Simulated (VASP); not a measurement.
# AcSb (P-6m2) in VASP: single point with PBE

Aim: the single point of AcSb with PBE.

Everything below comes from runs of VASP 6.6.1. Logs are shortened: lines on timing, memory, paths and dates and some standing lists are left out, and cuts for length are marked.

### Step 1. The cell of the first run

It takes space group P-6m2 (No. 187, hexagonal). Conventional cell: a = 4.639 Å, b = 4.639 Å, c = 4.260 Å, α = 90.00°, β = 90.00°, γ = 120.00°. Ac (site symmetry -6m2) has 6 Sb at 3.42 Å and 8 Ac at 4.26 to 4.64 Å within 4.7 Å. Sb (site symmetry -6m2) has 6 Ac at 3.42 Å and 8 Sb at 4.26 to 4.64 Å within 4.7 Å.

### Step 2. Single point, PBE

Input file POSCAR:

```
AcSb
1.0
    4.6386390476     -0.0000000001      0.0000000000
   -2.3193195238      4.0171792543      0.0000000000
    0.0000000000      0.0000000000      4.2597170102
Ac Sb
1 1
Direct
    0.0000000000      0.0000000000      0.0000000000
    0.6666666667      0.3333333333      0.5000000000
```

Input file INCAR.step1:

```
SYSTEM = AcSb
PREC = Accurate
ENCUT = 520
EDIFF = 1E-6
ISMEAR = 0
SIGMA = 0.05
LREAL = .FALSE.
LASPH = .TRUE.
NELM = 100
ALGO = Normal
ISIF = 2
LWAVE = .FALSE.
LCHARG = .TRUE.
LMAXMIX = 6
GGA = PE
NBANDS = 15
```

Input file KPOINTS.step1:

```
Automatic mesh
0
G
  8 8 8
  0 0 0
```

Input file INCAR.step2:

```
SYSTEM = AcSb
PREC = Accurate
ENCUT = 520
EDIFF = 1E-6
ISMEAR = -5
SIGMA = 0.05
LREAL = .FALSE.
LASPH = .TRUE.
NELM = 100
ALGO = Normal
ISIF = 2
LWAVE = .FALSE.
LCHARG = .FALSE.
LMAXMIX = 6
GGA = PE
LORBIT = 10
NBANDS = 15
NEDOS = 2001
ICHARG = 11
```

Input file KPOINTS.step2:

```
Automatic mesh
0
G
  12 12 12
  0 0 0
```

Potentials or basis: VASP PAW PBE potentials, release 64 (Ac, Sb).

On the command line:

```bash
cat potpaw_PBE.64/Ac/POTCAR potpaw_PBE.64/Sb/POTCAR > POTCAR
cp INCAR.step1 INCAR
cp KPOINTS.step1 KPOINTS
mpirun -np 1 vasp_std > vasp.out
cp INCAR.step2 INCAR
cp KPOINTS.step2 KPOINTS
mpirun -np 1 vasp_std > vasp.out
```

OUTCAR:

```text
SYSTEM = AcSb
   PREC = Accurate
   ENCUT = 520
   EDIFF = 1E-6
   ISMEAR = -5
   LREAL = .FALSE.
   LASPH = .TRUE.
   NELM = 100
   ISIF = 2
   GGA = PE
   LORBIT = 10
   ICHARG = 11

 ion  position               nearest neighbor table
   1  0.000  0.000  0.000-   2 3.42   2 3.42   2 3.42   2 3.42   2 3.42   2 3.42
   2  0.667  0.333  0.500-   1 3.42   1 3.42   1 3.42   1 3.42   1 3.42   1 3.42

  LATTYP: Found a hexagonal cell.
 ALAT       =     4.6386390476
 C/A-ratio  =     0.9183118079

  Lattice vectors:

 A1 = (   4.6386390476,  -0.0000000001,   0.0000000000)
 A2 = (  -2.3193195238,   4.0171792543,   0.0000000000)
 A3 = (   0.0000000000,   0.0000000000,   4.2597170102)

Analysis of symmetry for initial positions (statically):
=====================================================================
 Subroutine PRICEL returns:
 Original cell was already a primitive cell.

 Routine SETGRP: Setting up the symmetry group for a
 hexagonal supercell.

 Subroutine GETGRP returns: Found 12 space group operations
 (whereof 12 operations were pure point group operations)
 out of a pool of 24 trial point group operations.

The static configuration has the point symmetry D_3h.

Analysis of symmetry for dynamics (positions and initial velocities):
=====================================================================
 Subroutine PRICEL returns:
 Original cell was already a primitive cell.

 Routine SETGRP: Setting up the symmetry group for a
 hexagonal supercell.

 Subroutine GETGRP returns: Found 12 space group operations
 (whereof 12 operations were pure point group operations)
 out of a pool of 24 trial point group operations.

The dynamic configuration has the point symmetry D_3h.

 Subroutine INISYM returns: Found 12 space group operations
 (whereof 12 operations are pure point group operations),
 and found     1 'primitive' translations

----------------------------------------------------------------------------------------

                                     Primitive cell

  volume of cell :      79.3766

  direct lattice vectors                    reciprocal lattice vectors
     4.638639048 -0.000000000  0.000000000     0.215580473  0.124465444  0.000000000
    -2.319319524  4.017179254  0.000000000     0.000000000  0.248930888  0.000000000
     0.000000000  0.000000000  4.259717010     0.000000000  0.000000000  0.234757379

  length of vectors
     4.638639048  4.638639048  4.259717010     0.248930888  0.248930888  0.234757379
[... 96 lines left out ...]
   EMIN   =  10.00;   EMAX   =-10.00  energy-range for DOS
   EFERMI =   0.00;   METHOD = LEGACY
   ISMEAR =    -5;   SIGMA  =   0.05  broadening in eV -4-tet -1-fermi 0-gaus
   EFERMI_NEDOS =   21; number of points for ismear=-14 and -15
   IALGO  =     38    algorithm
   IMIX   =      4    mixing-type and parameters
     AMIX     =   0.40;   BMIX     =  1.00
     AMIX_MAG =   1.60;   BMIX_MAG =  1.00
  volume/ion in A,a.u.               =      39.69       267.83
  Fermi-wavevector in a.u.,A,eV,Ry     =   0.959881  1.813912 12.536016  0.921371
  Thomas-Fermi vector in A             =   2.089116
   LORBIT       =     10    0 simple, 1 ext, 2 COOP (PROOUT), +10 PAW based schemes
   GGA     = PE    functional components
   LHFCALC =     F    Hartree Fock is set to
   AEXX    =    0.0000 exact exchange contribution
   IVDW    =     0    specifies the selected vdW correction
   LEPSILON=     F    determine dielectric tensor
   LRPA    =     F    only Hartree local field effects (RPA)
 non-spin polarized calculation
 Fermi weights with tetrahedron method with Bloechl corrections
  energy-cutoff  :      520.00
  volume of cell :       79.38
 maximum number of plane-waves:      2164
 NGX is ok and might be reduce to    36

 number of electron      16.0000000 magnetization

 Free energy of the ion-electron system (eV)
  ---------------------------------------------------
  ext. energy  EPLUGINS =         0.00000000
  ---------------------------------------------------
  free energy    TOTEN  =       -10.21614758 eV

  energy without entropy =      -10.21614758  energy(sigma->0) =      -10.21614758

 E-fermi :   5.6402     XC(G=0):  -9.0527

 val. band max:        5.6432140986   @ k =   0.1667   0.0000   0.0000
 cond. band min:       5.6353989214   @ k =   0.5000   0.0000   0.0000
 fundamental gap:     -0.0078151772
 Fermi energy:         5.6401629194

 k-point     1 :       0.0000    0.0000    0.0000
  band No.  band energies     occupation
      1     -29.8821      2.00000
      2      -9.5473      2.00000
      3      -9.5473      2.00000
      4      -9.4051      2.00000
      5      -3.3995      2.00000
      6       4.6547      2.00000
      7       4.6547      2.00000
      8       5.4339      2.00000
      9       5.9811      0.00000
     10       7.1137      0.00000
     11       9.0308      0.00000
     12       9.0308      0.00000
     13       9.3142      0.00000
     14       9.3143      0.00000
[... 401 lines left out ...]
      2      -9.8149      2.00000
      3      -9.5995      2.00000
      4      -9.4006      2.00000
      5      -2.6504      2.00000
      6       2.9483      2.00000
      7       4.8976      2.00000
      8       5.0798      2.00000
      9       5.9817      0.00000
     10       8.1446      0.00000
     11       8.5776      0.00000
     12       9.1021      0.00000
     13       9.5516      0.00000
     14      10.1069      0.00000
     15      10.6627      0.00000

 [... further k-points ...]
[... 5 lines left out ...]
  --------------------------------------------------------------------------------------
  -------------------------------------------------------------------------------------
  Total        0.0090574      0.0090574      0.0041782     -0.0000000     -0.0000000      0.0000000
  in kB        0.1828193      0.1828193      0.0843343     -0.0000000     -0.0000000      0.0000000
  external PRESSURE =       0.1499910 kB  Pullay stress =       0.0000000 kB

 VOLUME and BASIS-vectors are now :
 -----------------------------------------------------------------------------
  energy-cutoff  :      520.00
  volume of cell :       79.38
      direct lattice vectors                 reciprocal lattice vectors
     4.638639048 -0.000000000  0.000000000     0.215580473  0.124465444  0.000000000
    -2.319319524  4.017179254  0.000000000     0.000000000  0.248930888  0.000000000
     0.000000000  0.000000000  4.259717010     0.000000000  0.000000000  0.234757379

 POSITION                                       TOTAL-FORCE (eV/Angst)
 -----------------------------------------------------------------------------------
      0.00000      0.00000      0.00000        -0.000000      0.000000      0.000000
      2.31932      1.33906      2.12986         0.000000     -0.000000      0.000000
 -----------------------------------------------------------------------------------
    total drift:                               -0.000010      0.000006     -0.000000

  FREE ENERGIE OF THE ION-ELECTRON SYSTEM (eV)
  ---------------------------------------------------
  free  energy   TOTEN  =       -10.2161475790 eV

  energy  without entropy=      -10.2161475790  energy(sigma->0) =      -10.21614758

 total charge

# of ion       s       p       d       f       tot
--------------------------------------------------
    1        2.068   5.558   0.518   0.070   8.213
    2        1.119   1.396   0.008   0.000   2.524
--------------------------------------------------
tot          3.187   6.954   0.526   0.070  10.737
```

OUTCAR.step1:

```text
SYSTEM = AcSb
   PREC = Accurate
   ENCUT = 520
   EDIFF = 1E-6
   ISMEAR = 0
   LREAL = .FALSE.
   LASPH = .TRUE.
[... 655 lines left out ...]
      0.00000      0.00000      0.00000         0.000000      0.000000      0.000000
      2.31932      1.33906      2.12986        -0.000000      0.000000      0.000000
 -----------------------------------------------------------------------------------
    total drift:                               -0.000000      0.000000     -0.000000

  FREE ENERGIE OF THE ION-ELECTRON SYSTEM (eV)
  ---------------------------------------------------
  free  energy   TOTEN  =       -10.2139367286 eV

  energy  without entropy=      -10.2136083128  energy(sigma->0) =      -10.21377252
```

Wall time 84 s (1 thread of AMD EPYC 9R45 (Zen 5), shared host); peak memory 0.32 GiB.

Results:

- Valence electrons inside the program's atomic spheres: Ac 8.21; Sb 2.52

Caveat: spin-orbit coupling is left out, which moves the levels of the heavy elements.
